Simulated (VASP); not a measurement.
**SrCl2: vibrations by perturbation theory with PBEsol**

The system is SrCl2.

```
Sr Cl
1.0
     4.38018    0.00000    0.00000
    -2.19009    3.79334    0.00000
     0.00000    0.00000    6.08421
Sr Cl
1 2
Direct
  0.00000 0.00000 0.00000
  0.33333 0.66667 0.22692
  0.66667 0.33333 0.77308
```

```json
{
  "Program": "VASP 6.6.1",
  "Task": "vibrations by perturbation theory",
  "Functional": "PBEsol",
  "Potentials or basis": "VASP PAW PBE potentials, release 64 (Sr_sv, Cl)",
  "Cutoff": "520 eV",
  "k mesh": "6 × 6 × 4",
  "Occupations": "gaussian, width 0.05 eV",
  "Spin": "no spin polarisation",
  "Dipole correction": "no",
  "Further INCAR settings": "ALGO = Normal; EDIFF = 1e-08; NBANDS = 19; IBRION = 8; NSW = 1"
}
```

```yaml
Highest_phonon_frequency_at_Γ_LO-TO_splitting_left_out: 176 cm⁻¹
```

Phonon frequencies in cm⁻¹ (negative: imaginary):
```
              q point                    frequencies
(0.000, 0.000, 0.000)  0 0 0 159 159 165 170 170 176
```

It took 13 min on 1 thread of Oxide Virtual Turin-like Processor, with other jobs on the host, peak memory 0.53 GiB.
